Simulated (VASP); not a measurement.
# CoNiO2 in VASP: a series of runs, part 2 of 2

VASP 6.6.1.

## (4) Single point, PBEsol, collinear spin, ferromagnetic start

Contents of INCAR:

```
SYSTEM = CoNiO2
PREC = Accurate
ENCUT = 700
EDIFF = 1E-6
ISMEAR = -1
SIGMA = 0.05
LREAL = .False.
LASPH = .True.
NELM = 200
ALGO = Normal
ISIF = 2
LWAVE = .False.
LCHARG = .False.
ISPIN = 2
MAGMOM = 0.5 1 0 0
LORBIT = 11
NUPDOWN = 1.5
LMAXMIX = 4
GGA = PS
NBANDS = 36
GGA_COMPAT = .False.
```

Contents of KPOINTS:

```
regular mesh
0
Gamma
  7 7 5
  0 0 0
```

Contents of POSCAR:

```
CoNiO2
1.0
    3.0143330000      0.0000000000      0.0000000000
    0.0000000000      3.0143330000      0.0000000000
    0.0000000000      0.0000000000      4.2222850000
Ni Co O
1 1 2
Direct
    0.0000000000      0.0000000000      0.0000000000
    0.5000000000      0.5000000000      0.5000000000
    0.0000000000      0.0000000000      0.5000000000
    0.5000000000      0.5000000000      0.0000000000
```

Potentials or basis: VASP PAW PBE potentials, release 64 (Ni_sv_GW, Co_sv, O).

Run with:

```console
$ cat potpaw_PBE.64/Ni_sv_GW/POTCAR potpaw_PBE.64/Co_sv/POTCAR potpaw_PBE.64/O/POTCAR > POTCAR
$ mpirun -np 1 vasp_std > vasp.out
```

OUTCAR:

```text
SYSTEM = CoNiO2
   PREC = Accurate
   ENCUT = 700
   EDIFF = 1E-6
   ISMEAR = -1
   LREAL = .False.
   LASPH = .True.
   NELM = 200
   ISIF = 2
   ISPIN = 2
   LORBIT = 11
   NUPDOWN = 1.5
   GGA = PS

 ion  position               nearest neighbor table
   1  0.000  0.000  0.000-   3 2.11   3 2.11   4 2.13   4 2.13   4 2.13   4 2.13
   2  0.500  0.500  0.500-   4 2.11   4 2.11   3 2.13   3 2.13   3 2.13   3 2.13
   3  0.000  0.000  0.500-   1 2.11   1 2.11   2 2.13   2 2.13   2 2.13   2 2.13
   4  0.500  0.500  0.000-   2 2.11   2 2.11   1 2.13   1 2.13   1 2.13   1 2.13

  LATTYP: Found a simple tetragonal cell.
 ALAT       =     3.0143330000
 C/A-ratio  =     1.4007360832

  Lattice vectors:

 A1 = (   3.0143330000,   0.0000000000,   0.0000000000)
 A2 = (   0.0000000000,   3.0143330000,   0.0000000000)
 A3 = (   0.0000000000,   0.0000000000,   4.2222850000)

Analysis of symmetry for initial positions (statically):
=====================================================================
 Subroutine PRICEL returns:
 Original cell was already a primitive cell.

 Routine SETGRP: Setting up the symmetry group for a
 simple tetragonal supercell.
[... 2031 lines left out ...]
  -------------------------------------------------------------------------------------
  Total       -5.5669010     -5.5669010     -5.4011572      0.0000000      0.0000000      0.0000000
  in kB     -232.4845391   -232.4845391   -225.5627600      0.0000000      0.0000000      0.0000000
  external PRESSURE =    -230.1772794 kB  Pullay stress =       0.0000000 kB

 VOLUME and BASIS-vectors are now :
 -----------------------------------------------------------------------------
  energy-cutoff  :      700.00
  volume of cell :       38.36
      direct lattice vectors                 reciprocal lattice vectors
     3.014333000  0.000000000  0.000000000     0.331748350  0.000000000  0.000000000
     0.000000000  3.014333000  0.000000000     0.000000000  0.331748350  0.000000000
     0.000000000  0.000000000  4.222285000     0.000000000  0.000000000  0.236838584

 POSITION                                       TOTAL-FORCE (eV/Angst)
 -----------------------------------------------------------------------------------
      0.00000      0.00000      0.00000         0.000000      0.000000      0.000000
      1.50717      1.50717      2.11114         0.000000      0.000000      0.000000
      0.00000      0.00000      2.11114         0.000000      0.000000      0.000000
      1.50717      1.50717      0.00000         0.000000      0.000000      0.000000
 -----------------------------------------------------------------------------------
    total drift:                                0.000000      0.000000      0.000000

  FREE ENERGIE OF THE ION-ELECTRON SYSTEM (eV)
  ---------------------------------------------------
  free  energy   TOTEN  =       -26.8235773555 eV

  energy  without entropy=      -26.7800452453  energy(sigma->0) =      -26.80181130

 total charge

# of ion       s       p       d       f       tot
--------------------------------------------------
    1        2.143   6.188   7.819   0.008  16.158
    2        2.133   6.049   6.777   0.000  14.959
    3        1.552   3.340   0.000   0.000   4.893
    4        1.552   3.348   0.000   0.000   4.900
--------------------------------------------------
tot          7.380  18.926  14.596   0.008  40.910

 magnetization (x)

# of ion       s       p       d       f       tot
--------------------------------------------------
    1        0.007   0.011   1.133   0.001   1.152
    2        0.000   0.000   0.133   0.000   0.133
    3        0.009   0.048   0.000   0.000   0.057
    4        0.016   0.108   0.000   0.000   0.124
--------------------------------------------------
tot          0.033   0.167   1.266   0.001   1.466
```

OSZICAR:

```text
N       E                     dE             d eps       ncg     rms          rms(c)
DAV:   1     0.838353251490E+03    0.83835E+03   -0.28900E+04  6696   0.470E+03
DAV:   2     0.429306717701E+02   -0.79542E+03   -0.75005E+03  7104   0.121E+03
DAV:   3    -0.358793755199E+02   -0.78810E+02   -0.76020E+02  7352   0.393E+02
[... 50 lines left out ...]
DAV:  54    -0.268235860065E+02   -0.53453E-04   -0.52528E-04  3204   0.995E-02    0.814E-02
DAV:  55    -0.268235863978E+02   -0.39129E-06   -0.51886E-05  4728   0.102E-01    0.803E-02
DAV:  56    -0.268235750145E+02    0.11383E-04   -0.86262E-05  7912   0.191E-01    0.742E-02
DAV:  57    -0.268235770621E+02   -0.20476E-05   -0.13846E-05  4740   0.666E-02    0.720E-02
DAV:  58    -0.268235773555E+02   -0.29339E-06   -0.21483E-06  2800   0.330E-02
   1 F= -.26823577E+02 E0= -.26801811E+02  d E =-.435321E-01  mag=     1.5000
```

stdout:

```text
POSCAR found type information on POSCAR NiCoO
 POSCAR found :  3 types and       4 ions
 scaLAPACK will be used
 -----------------------------------------------------------------------------
|                                                                             |
|                                                                             |
|     You enforced a specific xc type in the INCAR file but a different       |
|     I HOPE YOU KNOW WHAT YOU ARE DOING!                                     |
|                                                                             |
 -----------------------------------------------------------------------------

 LDA part: xc-table for (Slater+PW92), standard interpolation
 POSCAR, INCAR and KPOINTS ok, starting setup
 FFT: planning ... GRIDC
 FFT: planning ... GRID_SOFT
 FFT: planning ... GRID
 WAVECAR not read
 entering main loop
```

It took 14 min on 1 thread of AMD EPYC 7R43 (Zen 3), shared host; peak memory 0.24 GiB.

Results:

```
Free energy                                           : -26.8236 eV
Pressure                                              : -23.0 GPa
Net moment                                            : 1.50 μB per cell
Site moments                                          : Ni +1.15; Co +0.13; O +0.06, +0.12 μB
Valence electrons inside the program's atomic spheres : Ni 16.16; Co 14.96; O 4.89, 4.90
```

Stress tensor (GPa, compression positive):
```
-23.25   0.00   0.00
  0.00 -23.25   0.00
  0.00   0.00 -22.56
```

Caveat: the cell stands under tension; the PAW data sets were made with another functional, which shifts forces and pressure a little; the total moment is fixed, so each spin has its own Fermi level and the state may be an excited one.

## (5) Overview

| potentials or basis | fixed moment (μB) | cell | k mesh | cutoff (eV) | pressure (GPa) | moment (μB) |
| --- | --- | --- | --- | --- | --- | --- |
| VASP PAW PBE potentials, release 64 (Ni_sv_GW, Co_sv, O) | 0.8 | as given, atomic positions A | 7 × 7 × 5 | 700 | -23.4 | 0.80 |
| VASP PAW PBE potentials, release 64 (Ni, Co, O) | - | as given, atomic positions B | 9 × 9 × 6 | 520 | -12.1 | 4.46 |
| VASP PAW PBE potentials, release 64 (Ni_sv_GW, Co_sv, O) | 1.5 | as given, atomic positions A | 7 × 7 × 5 | 700 | -23.0 | 1.50 |

Alike in all rows: task single point; level PBEsol; spin collinear, ferromagnetic start; smearing fermi-dirac 0.05 eV.

Caveats: the cell stands under tension; the PAW data sets were made with another functional, which shifts forces and pressure a little; the total moment is fixed, so each spin has its own Fermi level and the state may be an excited one (at least some runs).

Total energies depend on the potentials used, so only differences within one code and one set of settings carry meaning.
